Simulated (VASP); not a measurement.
# H4Pt4CSe8 in VASP: notebook

The runs below take H4Pt4CSe8 through single point, with PBE.

All numbers are computed with VASP 6.6.1; they aren't measurements. Logs are shortened: lines on timing, memory, paths and dates and some standing lists are left out, and cuts for length are marked.

## (1) The cell of the first run

The cell holds a slab with vacuum, 17 atoms: a = 7.500 Å, b = 7.500 Å, c = 14.900 Å, α = 90.00°, β = 90.00°, γ = 120.00°.

## (2) Single point, PBE

INCAR reads:

```
ALGO = Normal
EDIFF = 1E-6
ENCUT = 520
GGA = PE
ISIF = 2
ISMEAR = -1
LASPH = T
LCHARG = T
LELF = T
LREAL = Auto
LVHAR = T
LWAVE = F
NBANDS = 62
NELM = 100
PREC = Accurate
SIGMA = 0.05
```

KPOINTS reads:

```
k-points
0
Gamma
  2 2 1
```

POSCAR reads:

```
H4Pt4CSe8
1.0
    7.5000000000      0.0000000000      0.0000000000
   -3.7500000000      6.4951910000      0.0000000000
    0.0000000000      0.0000000000     14.9000000000
Pt Se C H
4 8 1 4
Direct
    0.0060761312     -0.0007544043      0.1292953020
   -0.0041223273      0.5080220120      0.1312348993
    0.4953222212      0.0060044424      0.1295302013
    0.4972349885      0.5104699769      0.1342818792
    0.3255017092      0.1654300851      0.2204697987
    0.1597642861      0.3221152388      0.0467785235
    0.3318454959      0.6733443251      0.2164966443
    0.1613766957      0.8519533914      0.0420201342
    0.8311076803      0.1677086940      0.2180268456
    0.6576553711      0.3409907422      0.0447248322
    0.8346771555      0.6646609776      0.2160671141
    0.6614648859      0.8394364384      0.0469932886
    0.1385173827      0.3727680987      0.4812550336
    0.1222840275      0.4988613884      0.4592550336
    0.0235202212      0.2362671090      0.4468456376
    0.2850701018      0.3988335370      0.4538120805
    0.1429595246      0.3757857159      0.5511409396
```

Potentials or basis: VASP PAW PBE potentials, release 64 (Pt, Se, C, H).

Started as:

```
$ cat potpaw_PBE.64/Pt/POTCAR potpaw_PBE.64/Se/POTCAR potpaw_PBE.64/C/POTCAR potpaw_PBE.64/H/POTCAR > POTCAR
$ mpirun -np 1 vasp_std > vasp.out
```

OUTCAR:

```text
EDIFF = 1E-6
   ENCUT = 520
   GGA = PE
   ISIF = 2
   ISMEAR = -1
   LASPH = T
   LREAL = Auto
   NELM = 100
   PREC = Accurate

 ion  position               nearest neighbor table
   1  0.006  0.999  0.129-   8 2.36   6 2.43   5 2.48  11 2.53  12 2.55   9 2.59
   2  0.996  0.508  0.131-  11 2.42   7 2.53  10 2.55   9 2.56   6 2.60   8 2.60
   3  0.495  0.006  0.130-  12 2.49  10 2.52   7 2.52   5 2.53   8 2.53   9 2.55
   4  0.497  0.510  0.134-   7 2.46  12 2.50  11 2.51  10 2.52   6 2.55   5 2.58
   5  0.326  0.165  0.220-   1 2.48   3 2.53   4 2.58
   6  0.160  0.322  0.047-   1 2.43   4 2.55   2 2.60
   7  0.332  0.673  0.216-   4 2.46   3 2.52   2 2.53
   8  0.161  0.852  0.042-   1 2.36   3 2.53   2 2.60
   9  0.831  0.168  0.218-   3 2.55   2 2.56   1 2.59
  10  0.658  0.341  0.045-   3 2.52   4 2.52   2 2.55
  11  0.835  0.665  0.216-   2 2.42   4 2.51   1 2.53
  12  0.661  0.839  0.047-   3 2.49   4 2.50   1 2.55
  13  0.139  0.373  0.481-  17 1.04  14 1.06  15 1.08  16 1.09
  14  0.122  0.499  0.459-  13 1.06
  15  0.024  0.236  0.447-  13 1.08
  16  0.285  0.399  0.454-  13 1.09
  17  0.143  0.376  0.551-  13 1.04

  LATTYP: Found a hexagonal cell.
 ALAT       =     7.5000000000
 C/A-ratio  =     1.9866666667

  Lattice vectors:

 A1 = (   7.5000000000,   0.0000000000,   0.0000000000)
 A2 = (  -3.7500000000,   6.4951910000,   0.0000000000)
 A3 = (   0.0000000000,   0.0000000000,  14.9000000000)

Analysis of symmetry for initial positions (statically):
=====================================================================
 Subroutine PRICEL returns:
 Original cell was already a primitive cell.

 Routine SETGRP: Setting up the symmetry group for a
 hexagonal supercell.

 Subroutine GETGRP returns: Found  1 space group operations
 (whereof  1 operations were pure point group operations)
 out of a pool of 24 trial point group operations.

The static configuration has the point symmetry C_1 .

Analysis of symmetry for dynamics (positions and initial velocities):
=====================================================================
 Subroutine PRICEL returns:
 Original cell was already a primitive cell.

 Routine SETGRP: Setting up the symmetry group for a
 hexagonal supercell.

 Subroutine GETGRP returns: Found  1 space group operations
 (whereof  1 operations were pure point group operations)
 out of a pool of 24 trial point group operations.

[... 113 lines left out ...]
   IBRION =     -1    ionic relax: 0-MD 1-quasi-New 2-CG
   NFREE  =      0    steps in history (QN), initial steepest desc. (CG)
   ISIF   =      2    stress and relaxation
   ISYM   =      2    0-nonsym 1-usesym 2-fastsym
   POTIM  = 0.5000    time-step for ionic-motion
   TEBEG  =    0.0;   TEEND  =   0.0 temperature during run
   PSTRESS=    0.0 pullay stress
   NELECT =      96.0000    total number of electrons
   NUPDOWN=      -1.0000    fix difference up-down
   EMIN   =  10.00;   EMAX   =-10.00  energy-range for DOS
   EFERMI =   0.00;   METHOD = LEGACY
   ISMEAR =    -1;   SIGMA  =   0.05  broadening in eV -4-tet -1-fermi 0-gaus
   EFERMI_NEDOS =   21; number of points for ismear=-14 and -15
   IALGO  =     38    algorithm
   IMIX   =      4    mixing-type and parameters
     AMIX     =   0.40;   BMIX     =  1.00
     AMIX_MAG =   1.60;   BMIX_MAG =  1.00
  volume/ion in A,a.u.               =      42.70       288.13
  Fermi-wavevector in a.u.,A,eV,Ry     =   0.834101  1.576223  9.465911  0.695725
  Thomas-Fermi vector in A             =   1.947436
   LORBIT       =      0    0 simple, 1 ext, 2 COOP (PROOUT), +10 PAW based schemes
   GGA     = PE    functional components
   LHFCALC =     F    Hartree Fock is set to
   AEXX    =    0.0000 exact exchange contribution
   IVDW    =     0    specifies the selected vdW correction
   LEPSILON=     F    determine dielectric tensor
   LRPA    =     F    only Hartree local field effects (RPA)
 non-spin polarized calculation
  energy-cutoff  :      520.00
  volume of cell :      725.84
 maximum number of plane-waves:     19574
 NGX is ok and might be reduce to    56
   NGX = 27   NGY = 27   NGZ = 55

 number of electron      96.0000007 magnetization

 Free energy of the ion-electron system (eV)
  ---------------------------------------------------
  ext. energy  EPLUGINS =         0.00000000
  ---------------------------------------------------
  free energy    TOTEN  =       -80.50207521 eV

  energy without entropy =      -80.50206569  energy(sigma->0) =      -80.50207045

 E-fermi :  -1.1505     XC(G=0):  -4.9691

 val. band max:       -1.7222798594   @ k =   0.0000   0.0000   0.0000
 cond. band min:      -0.5479593558   @ k =   0.5000   0.5000   0.0000
 fundamental gap:      1.1743205036
 Fermi energy:        -1.1505276478

 k-point     1 :       0.0000    0.0000    0.0000
  band No.  band energies     occupation
      1     -15.8141      2.00000
      2     -14.4298      2.00000
      3     -14.3937      2.00000
      4     -14.3118      2.00000
      5     -14.1853      2.00000
      6     -14.1407      2.00000
[... 241 lines left out ...]
     59       3.9071      0.00000
     60       3.9445      0.00000
 [bands above 60 left out]

------------------------ aborting loop because EDIFF is reached ----------------------------------------

  FORCE on cell =-STRESS in cart. coord.  units (eV):
  Direction    XX          YY          ZZ          XY          YZ          ZX
  --------------------------------------------------------------------------------------
  -------------------------------------------------------------------------------------
  Total        4.8480020      3.8381275      5.5598710     -1.8150222      0.7751964     -2.5233840
  in kB       10.7012354      8.4720892     12.2725790     -4.0063885      1.7111295     -5.5699907
  external PRESSURE =      10.4819679 kB  Pullay stress =       0.0000000 kB

 VOLUME and BASIS-vectors are now :
 -----------------------------------------------------------------------------
  energy-cutoff  :      520.00
  volume of cell :      725.84
      direct lattice vectors                 reciprocal lattice vectors
     7.500000000  0.000000000  0.000000000     0.133333333  0.076980030  0.000000000
    -3.750000000  6.495191000  0.000000000     0.000000000  0.153960061  0.000000000
     0.000000000  0.000000000 14.900000000     0.000000000  0.000000000  0.067114094

 POSITION                                       TOTAL-FORCE (eV/Angst)
 -----------------------------------------------------------------------------------
     -3.70160      6.49029      1.92650        -2.157266      0.304015      1.433132
      5.56400      3.29970      1.95540         0.789102     -0.752155     -0.891902
      3.69240      0.03900      1.93000         0.158397      0.219945      0.358317
      1.81500      3.31560      2.00080         0.219342     -0.827003     -0.285140
      1.82090      1.07450      3.28500         0.341538      0.349928      0.063822
     -0.00970      2.09220      0.69700        -0.213326      1.268603     -0.506561
[... 9 lines left out ...]
      0.64240      2.59050      6.76180         0.247372      0.116693      0.170588
     -0.33700      2.44080      8.21200        -0.008844     -0.528323      1.923742
 -----------------------------------------------------------------------------------
    total drift:                               -0.020189     -0.005222      0.003367

  FREE ENERGIE OF THE ION-ELECTRON SYSTEM (eV)
  ---------------------------------------------------
  free  energy   TOTEN  =       -80.5020752107 eV

  energy  without entropy=      -80.5020656947  energy(sigma->0) =      -80.50207045
```

OSZICAR:

```text
N       E                     dE             d eps       ncg     rms          rms(c)
DAV:   1     0.660871768031E+03    0.66087E+03   -0.35626E+04   496   0.122E+03
DAV:   2    -0.543592934804E+01   -0.66631E+03   -0.62924E+03   656   0.226E+02
DAV:   3    -0.853798767074E+02   -0.79944E+02   -0.78307E+02   600   0.835E+01
[... 15 lines left out ...]
DAV:  19    -0.805020624407E+02   -0.30705E-04   -0.37119E-06   496   0.377E-03    0.204E-03
DAV:  20    -0.805020716972E+02   -0.92564E-05   -0.16906E-06   456   0.273E-03    0.909E-04
DAV:  21    -0.805020732773E+02   -0.15801E-05   -0.16401E-07   302   0.126E-03    0.411E-04
DAV:  22    -0.805020749649E+02   -0.16876E-05   -0.16730E-07   310   0.866E-04    0.327E-04
DAV:  23    -0.805020752107E+02   -0.24576E-06   -0.66887E-08   320   0.524E-04
   1 F= -.80502075E+02 E0= -.80502070E+02  d E =-.951595E-05
```

Wall time 7.6 min (1 thread of Intel Xeon Platinum 8488C (Sapphire Rapids), shared host); peak memory 0.76 GiB.

What came out:

| Item | Value |
| --- | --- |
| Free energy | -80.5021 eV |
| Largest force | 2.608 eV/Å |
| Band gap on the k mesh | 1.17 eV (least direct gap 1.31 eV) |

Forces on the atoms (eV/Å):
```
Pt  -2.157  0.304  1.433
Pt   0.789 -0.752 -0.892
Pt   0.158  0.220  0.358
Pt   0.219 -0.827 -0.285
Se   0.342  0.350  0.064
Se  -0.213  1.269 -0.507
Se  -0.420  0.171  0.436
Se   1.360 -1.234 -0.618
Se  -0.021  0.060 -0.008
Se   0.246  0.117 -0.142
Se  -0.525  0.460  0.703
Se   0.221 -0.139 -0.533
C    0.869  0.074 -2.081
H   -0.737  0.924 -0.403
H   -0.370 -0.587  0.380
H    0.247  0.117  0.171
H   -0.009 -0.528  1.924
```

Caveat: the k points lie up to 0.48 Å⁻¹ apart; the atoms stand as in a frame of molecular dynamics; spin-orbit coupling is left out, which moves the levels of the heavy elements.

## (3) Single point, PBE

INCAR reads:

```
PREC = Accurate
ENCUT = 520
EDIFF = 1E-6
ISMEAR = -1
SIGMA = 0.05
LREAL = Auto
LASPH = True
NELM = 100
ALGO = Normal
ISIF = 2
LWAVE = False
LCHARG = False
GGA = PE
NBANDS = 62
```

KPOINTS reads:

```
regular mesh
0
Gamma
  2 2 1
```

POSCAR reads:

```
H4Pt4CSe8
1.0
    7.5000000000      0.0000000000      0.0000000000
   -3.7500000000      6.4951910000      0.0000000000
    0.0000000000      0.0000000000     14.9000000000
Pt Se C H
4 8 1 4
Direct
    0.0101702737     -0.0013394525      0.1293355705
   -0.0115126751      0.5091613164      0.1285973154
    0.4959891944      0.0123783889      0.1334765101
    0.5018743962      0.5088687923      0.1326845638
    0.3270712134      0.1661690934      0.2202214765
    0.1588052037      0.3204370741      0.0482483221
    0.3265100498      0.6662467663      0.2164966443
    0.1664279267      0.8504291868      0.0372013423
    0.8224141489      0.1602416311      0.2129731544
    0.6481643966      0.3418221266      0.0419597315
    0.8395061810      0.6654923620      0.2232080537
    0.6659776217      0.8350485767      0.0492214765
    0.1575126192      0.4056385717      0.4942281879
    0.2356190440      0.5519314213      0.4619865772
    0.0136625936      0.3230851872      0.4572751678
    0.2394361835      0.3223923669      0.4857382550
    0.1371440953      0.4366615239      0.5599731544
```

Potentials or basis: VASP PAW PBE potentials, release 64 (Pt, Se, C, H).

Started as:

```
$ cat potpaw_PBE.64/Pt/POTCAR potpaw_PBE.64/Se/POTCAR potpaw_PBE.64/C/POTCAR potpaw_PBE.64/H/POTCAR > POTCAR
$ mpirun -np 1 vasp_std > vasp.out
```

Run time: 8.9 min. Hardware: 1 thread of Intel Xeon Platinum 8488C (Sapphire Rapids), shared host; peak memory 0.76 GiB.

The run converged. Its results:

* Free energy: -80.2654 eV
* Largest force: 2.484 eV/Å
* Band gap on the k mesh: 0.92 eV (least direct gap 1.10 eV)

Forces on the atoms (eV/Å):
```
Pt  -2.104  0.009  1.321
Pt   1.505 -0.983 -0.616
Pt   0.446 -1.092 -1.165
Pt  -0.727 -0.478  0.821
Se   0.099  0.557  0.316
Se  -0.253  1.332 -0.800
Se  -0.406  0.258  0.223
Se   0.935 -0.882  0.158
Se   0.554  0.748  0.671
Se   0.880 -0.196 -0.029
Se  -0.670  0.361 -0.244
Se  -0.265  0.367 -0.660
C   -0.036 -0.520 -1.958
H    0.438  1.037 -0.640
H   -0.385 -0.362  0.158
H    0.498 -0.090  0.204
H   -0.508 -0.065  2.240
```

Levels at points of the mesh, in eV from the valence-band top:
```csv
k point,band 46,band 47,band 48,band 49,band 50,band 51
"(0.00, 0.00, 0.00)",-0.59,-0.07,0.00,2.14,2.19,2.24
"(0.50, 0.00, 0.00)",-0.32,-0.22,-0.17,1.14,1.18,1.37
"(0.00, 0.50, 0.00)",-0.33,-0.21,-0.17,1.06,1.24,1.35
"(0.50, 0.50, 0.00)",-0.25,-0.21,-0.17,0.92,1.35,1.56
```

Caveat: the k points lie up to 0.48 Å⁻¹ apart; the atoms stand as in a frame of molecular dynamics; spin-orbit coupling is left out, which moves the levels of the heavy elements.

## (4) Single point, PBE

INCAR reads:

```
SYSTEM = H4Pt4CSe8
PREC = Accurate
ENCUT = 520
EDIFF = 1E-7
ISMEAR = -1
SIGMA = 0.05
LREAL = Auto
LASPH = .TRUE.
NELM = 100
ALGO = Normal
ISIF = 2
LWAVE = .FALSE.
LCHARG = .FALSE.
GGA = PE
NBANDS = 62
```

KPOINTS reads:

```
Automatic mesh
0
G
  2 2 1
  0 0 0
```

POSCAR reads:

```
H4Pt4CSe8
1.0
    7.5000000000      0.0000000000      0.0000000000
   -3.7500000000      6.4951910000      0.0000000000
    0.0000000000      0.0000000000     14.9000000000
Pt Se C H
4 8 1 4
Direct
    0.0080409177     -0.0016781647      0.1313020134
   -0.0159832502      0.5069134995      0.1251342282
    0.4961511883      0.0149957099      0.1356577181
    0.5034732115      0.5056664231      0.1322751678
    0.3316182951      0.1714499235      0.2210939597
    0.1615517036      0.3296900738      0.0468389262
    0.3194785862      0.6615971724      0.2173221477
    0.1743512616      0.8414225232      0.0330604027
    0.8209440180      0.1591947027      0.2105100671
    0.6444728298      0.3410523263      0.0391946309
    0.8408932231      0.6692797795      0.2292885906
    0.6700273427      0.8336013521      0.0489731544
    0.1763716108      0.4375698882      0.5064496644
    0.3175217125      0.5411234250      0.4762281879
    0.0536994756      0.4283322846      0.4627248322
    0.1373342991      0.2798685982      0.5162147651
    0.1640315931      0.5068365195      0.5658859060
```

Started as:

```
$ cat potpaw_PBE.64/Pt/POTCAR potpaw_PBE.64/Se/POTCAR potpaw_PBE.64/C/POTCAR potpaw_PBE.64/H/POTCAR > POTCAR
$ mpirun -np 1 vasp_std > vasp.out
```

Wall time 7 min (1 thread of Intel Xeon Platinum 8488C (Sapphire Rapids), shared host); peak memory 0.76 GiB.

It converged, with:

```yaml
Free_energy: -80.1502 eV
Largest_force: 2.510 eV/Å
Band_gap_on_the_k_mesh: 0.83 eV (least direct gap 1.03 eV)
```

Forces in eV/Å, atoms in the order of the input:
```
Pt  -0.985  0.216  0.251
Pt   1.479 -0.668  0.198
Pt   0.464 -1.673 -1.813
Pt  -1.275  0.120  1.098
Se  -0.197  0.308  0.249
Se  -0.064  0.368 -0.424
Se  -0.189  0.283 -0.042
Se  -0.141 -0.103  0.929
Se   0.711  1.048  0.964
Se   0.996 -0.365  0.162
Se  -0.361  0.021 -1.131
Se  -0.435  0.447 -0.431
C   -1.771 -0.721 -0.854
H    1.416  0.561 -0.731
H    0.002  0.074 -0.133
H    0.710 -0.332  0.182
H   -0.361  0.415  1.528
```

Levels at points of the mesh, in eV from the valence-band top:
| k point | band 46 | band 47 | band 48 | band 49 | band 50 | band 51 |
| --- | --- | --- | --- | --- | --- | --- |
| (0.00, 0.00, 0.00) | -0.62 | -0.04 | 0.00 | 2.00 | 2.09 | 2.15 |
| (0.50, 0.00, 0.00) | -0.30 | -0.26 | -0.13 | 1.01 | 1.17 | 1.29 |
| (0.00, 0.50, 0.00) | -0.34 | -0.25 | -0.15 | 1.00 | 1.11 | 1.33 |
| (0.50, 0.50, 0.00) | -0.27 | -0.24 | -0.19 | 0.83 | 1.26 | 1.39 |

Caveat: the k points lie up to 0.48 Å⁻¹ apart; the atoms stand as in a frame of molecular dynamics; spin-orbit coupling is left out, which moves the levels of the heavy elements.

## (5) The runs side by side

```csv
cell,gap on the mesh (eV),largest force (eV/Å)
"as given, atomic positions A",1.17,2.61
"as given, atomic positions B",0.92,2.48
"as given, atomic positions C",0.83,2.51
```

Alike in all rows: task single point; level PBE; potentials or basis VASP PAW PBE potentials, release 64 (Pt, Se, C, H); no spin polarisation; k mesh 2 × 2 × 1; cutoff (eV) 520; smearing fermi-dirac 0.05 eV.

Caveats: all runs use coarse meshes; the atoms stand as in a frame of molecular dynamics; spin-orbit coupling is left out, which moves the levels of the heavy elements.

Absolute energies hang on the potentials; compare differences alone.
